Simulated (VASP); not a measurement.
CrSeS, 3 atoms in the cell. The cell holds a slab with vacuum, 3 atoms: a = 3.078 Å, b = 3.113 Å, c = 30.258 Å, α = 90.00°, β = 90.00°, γ = 119.63°.  This cell differs from its parent crystal: uniaxial x strain -1.5%.

```yaml
Program: VASP 6.6.1
Task: single point
Functional: PBE
Potentials_or_basis: VASP PAW PBE potentials, release 64 (Cr_pv, S, Se)
Cutoff: 520 eV
k_mesh: 12 × 12 × 1
Occupations: fermi-dirac, width 0.02 eV
Spin: no spin polarisation
Dipole_correction: yes
Further_INCAR_settings: ALGO = Normal; EDIFF = 1e-06; NBANDS = 19
```

Potentials or basis: VASP PAW PBE potentials, release 64 (Cr_pv, S, Se).

Command:

```console
$ cat potpaw_PBE.64/Cr_pv/POTCAR potpaw_PBE.64/S/POTCAR potpaw_PBE.64/Se/POTCAR > POTCAR
$ mpirun -np 1 vasp_std > vasp.out
```

Hardware: 1 thread of Oxide Virtual Turin-like Processor, on a shared host.

Q: Estimate the wall time of this run.

A: Wall time 9.5 min on 1 thread of Oxide Virtual Turin-like Processor (shared host), peak memory 0.48 GiB. Counts: scf iterations 25, k points 43.
